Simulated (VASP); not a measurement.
# YIn2As2 (P1) in VASP: notebook

YIn2As2 is run at these levels: PBE; tasks: single point.

Program: VASP 6.6.1. These are calculated values, not measurements. Logs are shortened: lines on timing, memory, paths and dates and some standing lists are left out, and cuts for length are marked.

## Step 1: The cell of the first run

The typed cell holds 5 atoms: a = 4.070 Å, b = 4.117 Å, c = 9.142 Å, α = 103.37°, β = 102.43°, γ = 61.68°.

## Step 2: Single point, PBE

File INCAR:

```
PREC = Accurate
ENCUT = 400
EDIFF = 1E-6
ISMEAR = 0
SIGMA = 0.1
LREAL = False
LASPH = True
NELM = 120
ALGO = Normal
ISIF = 2
LWAVE = False
LCHARG = False
GGA = PE
NBANDS = 32
GGA_COMPAT = False
```

File KPOINTS:

```
regular mesh
0
Gamma
  4 4 2
```

File POSCAR:

```
YIn2As2
1.0
    2.0753140000      3.5013550000      0.0093380000
   -2.1212490000      3.5278770000     -0.0228430000
    0.0825270000     -2.3593640000      8.8315330000
Y In As
1 2 2
Direct
    0.5407318324      0.4092504365      0.4914965673
    0.7159238036      0.7511835201      0.1293346227
    0.2739223754      0.2198385317      0.8558814064
    0.1773069595      0.0269397436      0.2961368872
    0.8943357080      0.8257073031      0.6836959478
```

Potentials or basis: VASP PAW PBE potentials, release 64 (Y_sv, In_d, As).

Launch:

```console
> cat potpaw_PBE.64/Y_sv/POTCAR potpaw_PBE.64/In_d/POTCAR potpaw_PBE.64/As/POTCAR > POTCAR
> mpirun -np 1 vasp_std > vasp.out
```

OUTCAR:

```text
PREC = Accurate
   ENCUT = 400
   EDIFF = 1E-6
   ISMEAR = 0
   LREAL = False
   LASPH = True
   NELM = 120
   ISIF = 2
   GGA = PE

 ion  position               nearest neighbor table
   1  0.541  0.409  0.491-   4 2.76   5 2.82   5 2.92   4 3.03   4 3.04   5 3.04   2 3.72   3 3.91
                             3 4.05   3 4.06   2 4.14
   2  0.716  0.751  0.129-   4 2.59   4 2.67   3 3.20   4 3.21   3 3.38   3 3.68   1 3.72   1 4.14

   3  0.274  0.220  0.856-   5 2.77   5 2.85   5 2.86   2 3.20   2 3.38   2 3.68   1 3.91   1 4.05
                             1 4.06
   4  0.177  0.027  0.296-   2 2.59   2 2.67   1 2.76   1 3.03   1 3.04   2 3.21
   5  0.894  0.826  0.684-   3 2.77   1 2.82   3 2.85   3 2.86   1 2.92   1 3.04

  LATTYP: Found a triclinic cell.
 ALAT       =     4.1967701922
 B/A-ratio  =     0.9698402923
 C/A-ratio  =     2.1723213503
 COS(alpha) =     0.0015456405
 COS(beta)  =     0.2170141891
 COS(gamma) =     0.5044365159

  Lattice vectors:

 A1 = (  -4.1965630000,   0.0265220000,  -0.0321810000)
 A2 = (  -2.0753140000,  -3.5013550000,  -0.0093380000)
 A3 = (  -2.0387220000,   1.1685130000,   8.8086900000)

Analysis of symmetry for initial positions (statically):
=====================================================================
 Subroutine PRICEL returns:
 Original cell was already a primitive cell.

 Routine SETGRP: Setting up the symmetry group for a
 triclinic supercell.

 Subroutine GETGRP returns: Found  1 space group operations
 (whereof  1 operations were pure point group operations)
 out of a pool of  2 trial point group operations.

The static configuration has the point symmetry C_1 .

Analysis of symmetry for dynamics (positions and initial velocities):
=====================================================================
 Subroutine PRICEL returns:
 Original cell was already a primitive cell.

 Routine SETGRP: Setting up the symmetry group for a
 triclinic supercell.

 Subroutine GETGRP returns: Found  1 space group operations
 (whereof  1 operations were pure point group operations)
 out of a pool of  2 trial point group operations.

The dynamic configuration has the point symmetry C_1 .

 Subroutine INISYM returns: Found  1 space group operations
 (whereof  1 operations are pure point group operations),
 and found     1 'primitive' translations

----------------------------------------------------------------------------------------

                                     Primitive cell

[... 93 lines left out ...]
   EDIFFG = 0.1E-04   stopping-criterion for IOM
   NSW    =      0    number of steps for IOM
   IBRION =     -1    ionic relax: 0-MD 1-quasi-New 2-CG
   NFREE  =      0    steps in history (QN), initial steepest desc. (CG)
   ISIF   =      2    stress and relaxation
   ISYM   =      2    0-nonsym 1-usesym 2-fastsym
   POTIM  = 0.5000    time-step for ionic-motion
   TEBEG  =    0.0;   TEEND  =   0.0 temperature during run
   PSTRESS=    0.0 pullay stress
   NELECT =      47.0000    total number of electrons
   NUPDOWN=      -1.0000    fix difference up-down
   EMIN   =  10.00;   EMAX   =-10.00  energy-range for DOS
   EFERMI =   0.00;   METHOD = LEGACY
   ISMEAR =     0;   SIGMA  =   0.10  broadening in eV -4-tet -1-fermi 0-gaus
   EFERMI_NEDOS =   21; number of points for ismear=-14 and -15
   IALGO  =     38    algorithm
   IMIX   =      4    mixing-type and parameters
     AMIX     =   0.40;   BMIX     =  1.00
     AMIX_MAG =   1.60;   BMIX_MAG =  1.00
  volume/ion in A,a.u.               =      26.04       175.70
  Fermi-wavevector in a.u.,A,eV,Ry     =   1.165718  2.202888 18.488945  1.358899
  Thomas-Fermi vector in A             =   2.302241
   LORBIT       =      0    0 simple, 1 ext, 2 COOP (PROOUT), +10 PAW based schemes
   GGA     = PE    functional components
   LHFCALC =     F    Hartree Fock is set to
   AEXX    =    0.0000 exact exchange contribution
   IVDW    =     0    specifies the selected vdW correction
   LEPSILON=     F    determine dielectric tensor
   LRPA    =     F    only Hartree local field effects (RPA)
 non-spin polarized calculation
 Gauss-broadening in eV      SIGMA  =   0.10
  energy-cutoff  :      400.00
  volume of cell :      130.18
 maximum number of plane-waves:      2376
 NGX is ok and might be reduce to    28
   NGX = 13   NGY = 13   NGZ = 29

 number of electron      47.0000009 magnetization

 Free energy of the ion-electron system (eV)
  ---------------------------------------------------
  ext. energy  EPLUGINS =         0.00000000
  ---------------------------------------------------
  free energy    TOTEN  =       -23.58488144 eV

  energy without entropy =      -23.57575275  energy(sigma->0) =      -23.58031709

 E-fermi :   5.2264     XC(G=0):  -9.7460

 val. band max:        5.0110977832   @ k =   0.0000   0.0000   0.0000
 cond. band min:       5.2268641554   @ k =  -0.0000   0.2500  -0.0000
 fundamental gap:      0.2157663722
 Fermi energy:         5.2264222381

 k-point     1 :       0.0000    0.0000    0.0000
  band No.  band energies     occupation
      1     -37.7226      2.00000
      2     -17.8072      2.00000
      3     -17.6633      2.00000
      4     -17.6491      2.00000
      5      -9.3677      2.00000
      6      -9.2977      2.00000
[... 689 lines left out ...]
     31       9.3151      0.00000
     32       9.9850      0.00000

------------------------ aborting loop because EDIFF is reached ----------------------------------------

  FORCE on cell =-STRESS in cart. coord.  units (eV):
  Direction    XX          YY          ZZ          XY          YZ          ZX
  --------------------------------------------------------------------------------------
  -------------------------------------------------------------------------------------
  Total       -0.0881179      2.9362267      1.1218730      0.8375736      1.8525330     -0.9564715
  in kB       -1.0845094     36.1375434     13.8074271     10.3084184     22.8000083    -11.7717508
  external PRESSURE =      16.2868204 kB  Pullay stress =       0.0000000 kB

 VOLUME and BASIS-vectors are now :
 -----------------------------------------------------------------------------
  energy-cutoff  :      400.00
  volume of cell :      130.18
      direct lattice vectors                 reciprocal lattice vectors
     2.075314000  3.501355000  0.009338000     0.238921974  0.143893939  0.036208965
    -2.121249000  3.527877000 -0.022843000    -0.237705933  0.140786208  0.039832617
     0.082527000 -2.359364000  8.831533000    -0.000867456  0.000212001  0.113295368

 POSITION                                       TOTAL-FORCE (eV/Angst)
 -----------------------------------------------------------------------------------
      0.29463      2.17746      4.33637        -0.139263      0.224971      0.139614
     -0.09701      4.85164      1.13175         0.818021     -0.027136     -0.969227
      0.17278     -0.28467      7.55628        -0.072759      0.133096      0.249169
      0.33526      0.01716      2.61638        -0.852557     -0.674477      0.729977
      0.16092      4.43129      6.02757         0.246557      0.343545     -0.149533
 -----------------------------------------------------------------------------------
    total drift:                               -0.000417     -0.000072     -0.000059

  FREE ENERGIE OF THE ION-ELECTRON SYSTEM (eV)
  ---------------------------------------------------
  free  energy   TOTEN  =       -23.5848814425 eV

  energy  without entropy=      -23.5757527457  energy(sigma->0) =      -23.58031709
```

OSZICAR:

```text
N       E                     dE             d eps       ncg     rms          rms(c)
DAV:   1     0.372491550172E+03    0.37249E+03   -0.18468E+04  1288   0.135E+03
DAV:   2     0.141752364158E+02   -0.35832E+03   -0.34319E+03  1336   0.378E+02
DAV:   3    -0.227609483577E+02   -0.36936E+02   -0.35987E+02  1976   0.129E+02
DAV:   4    -0.249403170869E+02   -0.21794E+01   -0.21638E+01  2160   0.262E+01
DAV:   5    -0.249911741174E+02   -0.50857E-01   -0.50851E-01  1776   0.290E+00    0.267E+01
DAV:   6    -0.236496819199E+02    0.13415E+01   -0.27293E+00  1920   0.123E+01    0.177E+01
DAV:   7    -0.236793216890E+02   -0.29640E-01   -0.21476E+00  2104   0.665E+00    0.389E+00
DAV:   8    -0.236011630381E+02    0.78159E-01   -0.84258E-01  1728   0.534E+00    0.162E+00
DAV:   9    -0.235849414293E+02    0.16222E-01   -0.10345E-01  1872   0.220E+00    0.523E-01
DAV:  10    -0.235856531407E+02   -0.71171E-03   -0.67268E-03  1632   0.372E-01    0.562E-01
DAV:  11    -0.235849398080E+02    0.71333E-03   -0.50222E-03  1840   0.461E-01    0.267E-01
DAV:  12    -0.235848782665E+02    0.61541E-04   -0.52229E-04  1680   0.144E-01    0.698E-02
DAV:  13    -0.235848813638E+02   -0.30973E-05   -0.54445E-05  1752   0.323E-02    0.384E-02
DAV:  14    -0.235848832392E+02   -0.18754E-05   -0.49511E-06  1360   0.127E-02    0.213E-02
DAV:  15    -0.235848819146E+02    0.13246E-05   -0.17288E-06  1192   0.946E-03    0.114E-02
DAV:  16    -0.235848814425E+02    0.47203E-06   -0.70944E-07   960   0.620E-03
   1 F= -.23584881E+02 E0= -.23580317E+02  d E =-.912870E-02
```

stdout:

```text
POSCAR found type information on POSCAR Y InAs
 POSCAR found :  3 types and       5 ions
 scaLAPACK will be used
 LDA part: xc-table for (Slater+PW92), standard interpolation
 POSCAR, INCAR and KPOINTS ok, starting setup
 FFT: planning ... GRIDC
 FFT: planning ... GRID_SOFT
 FFT: planning ... GRID
 WAVECAR not read
 entering main loop
```

It took 98 s on 1 thread of Intel Xeon 8259CL, shared host; peak memory 0.24 GiB.

Results:

```
Free energy            : -23.5849 eV
Pressure               : 1.6 GPa
Largest force          : 1.309 eV/Å
Band gap on the k mesh : zero (an odd number of electrons rules out a gap without spin polarisation)
```

Forces in eV/Å, atoms in the order of the input:
```
Y   -0.139  0.225  0.140
In   0.818 -0.027 -0.969
In  -0.073  0.133  0.249
As  -0.853 -0.674  0.730
As   0.247  0.344 -0.150
```

Stress tensor (GPa, compression positive):
```
-0.11  1.03 -1.18
 1.03  3.61  2.28
-1.18  2.28  1.38
```

Levels at points of the mesh, in eV from the Fermi level:
```
           k point  band 19  band 20  band 21  band 22  band 23  band 24  band 25  band 26  band 27  band 28
(0.00, 0.00, 0.00)    -2.32    -1.82    -1.70    -0.47    -0.22     1.53     1.58     1.90     2.06     2.82
(0.50, 0.00, 0.00)    -3.41    -3.11    -2.28    -1.89    -1.38     0.27     0.91     1.92     2.17     2.61
(0.00, 0.50, 0.00)    -3.79    -2.76    -2.27    -2.08    -1.40     0.07     0.76     2.18     2.26     2.61
(0.50, 0.50, 0.00)    -3.33    -2.51    -2.09    -1.81    -1.40    -0.67     0.56     1.69     1.84     3.12
(0.00, 0.00, 0.50)    -1.84    -1.72    -0.47    -0.26     0.05     0.33     1.62     1.79     1.98     2.18
(0.50, 0.00, 0.50)    -3.46    -2.39    -2.14    -1.58    -1.52    -1.12     0.81     2.11     2.23     3.30
(0.00, 0.50, 0.50)    -3.72    -2.61    -2.15    -1.59    -1.10    -0.88     0.73     1.62     1.93     3.30
(0.50, 0.50, 0.50)    -3.22    -2.70    -2.54    -2.16    -1.54     0.20     0.66     1.99     2.28     2.47
```

Caveat: the k points lie up to 0.44 Å⁻¹ apart, too coarse for converged energies and pressures of a metal; spin-orbit coupling is left out, which moves the levels of the heavy elements; forces of over 1 eV/Å act on the atoms, so gaps and moduli don't describe the material at rest.

## Step 3: Single point, PBE

This run uses another cell than the first one, of 26.62 Å³/atom.

File INCAR:

```
PREC = Accurate ; ENCUT = 400
EDIFF = 1E-6 ; ISMEAR = 0
SIGMA = 0.1 ; LREAL = F
LASPH = T ; NELM = 120
ALGO = Normal ; ISIF = 2
LWAVE = F ; LCHARG = T
GGA = PE ; LELF = T
LVHAR = T ; NBANDS = 32
GGA_COMPAT = F
```

File KPOINTS:

```
Automatic mesh
0
Gamma
  4 4 2
```

File POSCAR:

```
YIn2As2
1.0
    2.0908190000      3.5275150000      0.0094070000
   -2.1370980000      3.5542350000     -0.0230140000
    0.0831430000     -2.3769920000      8.8975170000
Y In As
1 2 2
Direct
    0.5402895108      0.4109244803      0.4920355322
    0.7128273359      0.7546660552      0.1296847556
    0.2722713157      0.2217654869      0.8543056961
    0.1746591795      0.0301936913      0.2978740989
    0.8976435825      0.8170207615      0.6840044006
```

Potentials or basis: VASP PAW PBE potentials, release 64 (Y_sv, In_d, As).

Launch:

```console
> cat potpaw_PBE.64/Y_sv/POTCAR potpaw_PBE.64/In_d/POTCAR potpaw_PBE.64/As/POTCAR > POTCAR
> mpirun -np 1 vasp_std > vasp.out
```

It took 81 s on 1 thread of Intel Xeon 8259CL, shared host; peak memory 0.25 GiB.

The run converged. Its results:

```yaml
Free_energy: -23.6080 eV
Pressure: 0.5 GPa
Largest_force: 1.183 eV/Å
Band_gap_on_the_k_mesh: zero (an odd number of electrons rules out a gap without spin polarisation)
```

Forces in eV/Å, atoms in the order of the input:
```
Y   -0.097  0.144  0.096
In   0.728 -0.020 -0.824
In   0.002  0.056  0.235
As  -0.738 -0.644  0.664
As   0.104  0.464 -0.171
```

Stress tensor (GPa, compression positive):
```
-1.12  0.84 -1.05
 0.84  2.23  2.16
-1.05  2.16  0.25
```

Levels at points of the mesh, in eV from the Fermi level:
```
           k point  band 20  band 21  band 22  band 23  band 24  band 25  band 26  band 27
(0.00, 0.00, 0.00)    -1.77    -1.65    -0.43    -0.20     1.52     1.62     1.90     2.00
(0.50, 0.00, 0.00)    -2.99    -2.21    -1.86    -1.33     0.27     0.94     1.93     2.17
(0.00, 0.50, 0.00)    -2.70    -2.20    -1.99    -1.36     0.10     0.82     2.15     2.25
(0.50, 0.50, 0.00)    -2.46    -2.03    -1.73    -1.33    -0.66     0.60     1.68     1.84
(0.00, 0.00, 0.50)    -1.67    -0.42    -0.23     0.06     0.25     1.64     1.80     1.98
(0.50, 0.00, 0.50)    -2.34    -2.08    -1.51    -1.44    -1.09     0.85     2.10     2.21
(0.00, 0.50, 0.50)    -2.54    -2.09    -1.55    -1.09    -0.87     0.78     1.67     1.95
(0.50, 0.50, 0.50)    -2.59    -2.48    -2.09    -1.49     0.20     0.69     1.98     2.30
```

Caveat: the k points lie up to 0.44 Å⁻¹ apart, too coarse for converged energies and pressures of a metal; spin-orbit coupling is left out, which moves the levels of the heavy elements; forces of over 1 eV/Å act on the atoms, so gaps and moduli don't describe the material at rest.

## Step 4: Single point, PBE

This run uses another cell than the first one, of 27.30 Å³/atom.

File INCAR:

```
PREC = Accurate
ENCUT = 400
EDIFF = 1E-6
ISMEAR = 0
SIGMA = 0.1
LREAL = F
LASPH = T
NELM = 120
ALGO = Normal
ISIF = 2
LWAVE = F
LCHARG = F
GGA = PE
NBANDS = 32
GGA_COMPAT = F
```

KPOINTS is that of step 3.

File POSCAR:

```
YIn2As2
1.0
    2.1082480000      3.5569200000      0.0094860000
   -2.1549120000      3.5838630000     -0.0232060000
    0.0838360000     -2.3968060000      8.9716860000
Y In As
1 2 2
Direct
    0.5390698778      0.4133377514      0.4918947563
    0.7084680316      0.7587055328      0.1296023950
    0.2712107183      0.2239173287      0.8535913451
    0.1719268698      0.0334526367      0.3002052684
    0.9026523486      0.8072808365      0.6837892230
```

Launch:

```console
> cat potpaw_PBE.64/Y_sv/POTCAR potpaw_PBE.64/In_d/POTCAR potpaw_PBE.64/As/POTCAR > POTCAR
> mpirun -np 1 vasp_std > vasp.out
```

Run time: 86 s. Hardware: 1 thread of Intel Xeon 8259CL, shared host; peak memory 0.26 GiB.

It converged, with:

| Item | Value |
| --- | --- |
| Free energy | -23.6102 eV |
| Pressure | -0.7 GPa |
| Largest force | 1.035 eV/Å |
| Band gap on the k mesh | zero (an odd number of electrons rules out a gap without spin polarisation) |

Forces in eV/Å, atoms in the order of the input:
```
Y   -0.058  0.091  0.099
In   0.628 -0.004 -0.642
In   0.082 -0.015  0.152
As  -0.612 -0.627  0.552
As  -0.041  0.554 -0.161
```

Stress tensor (GPa, compression positive):
```
-2.12  0.64 -0.88
 0.64  0.84  1.98
-0.88  1.98 -0.91
```

Levels at points of the mesh, in eV from the Fermi level:
```csv
k point,band 19,band 20,band 21,band 22,band 23,band 24,band 25,band 26,band 27,band 28
"(0.00, 0.00, 0.00)",-2.18,-1.69,-1.58,-0.36,-0.16,1.53,1.68,1.92,1.98,2.89
"(0.50, 0.00, 0.00)",-3.21,-2.85,-2.10,-1.82,-1.24,0.28,0.99,1.95,2.17,2.63
"(0.00, 0.50, 0.00)",-3.54,-2.61,-2.10,-1.89,-1.28,0.13,0.90,2.12,2.24,2.60
"(0.50, 0.50, 0.00)",-3.08,-2.38,-1.93,-1.63,-1.25,-0.66,0.67,1.68,1.84,3.12
"(0.00, 0.00, 0.50)",-1.72,-1.60,-0.34,-0.18,0.07,0.19,1.69,1.84,2.01,2.18
"(0.50, 0.00, 0.50)",-3.19,-2.28,-1.98,-1.42,-1.37,-1.04,0.91,2.09,2.19,3.28
"(0.00, 0.50, 0.50)",-3.43,-2.44,-1.99,-1.45,-1.08,-0.85,0.86,1.73,1.99,3.28
"(0.50, 0.50, 0.50)",-3.03,-2.49,-2.38,-1.99,-1.41,0.21,0.75,1.96,2.31,2.51
```

Caveat: the k points lie up to 0.43 Å⁻¹ apart, too coarse for converged energies and pressures of a metal; spin-orbit coupling is left out, which moves the levels of the heavy elements; forces of over 1 eV/Å act on the atoms, so gaps and moduli don't describe the material at rest.

## Step 5: The runs side by side

| cell | gap on the mesh (eV) | pressure (GPa) | largest force (eV/Å) |
| --- | --- | --- | --- |
| a = 4.070, b = 4.117, c = 9.142 Å, angles 103.4, 102.4, 61.7°, 5 atoms, atomic positions A | none | 1.6 | 1.31 |
| a = 4.101, b = 4.147, c = 9.210 Å, angles 103.4, 102.4, 61.7°, 5 atoms, atomic positions B | none | 0.5 | 1.18 |
| a = 4.135, b = 4.182, c = 9.287 Å, angles 103.4, 102.4, 61.7°, 5 atoms, atomic positions C | none | -0.7 | 1.04 |

Alike in all rows: task single point; level PBE; potentials or basis VASP PAW PBE potentials, release 64 (Y_sv, In_d, As); no spin polarisation; k mesh 4 × 4 × 2; cutoff (eV) 400; smearing gaussian 0.1 eV.

Caveats: all runs use coarse meshes; spin-orbit coupling is left out, which moves the levels of the heavy elements; forces of over 1 eV/Å act on the atoms, so gaps and moduli don't describe the material at rest.

Total energies depend on the potentials used, so only differences within one code and one set of settings carry meaning.

The gap in the log of VASP goes by the Fermi energy; the results here count the filled bands.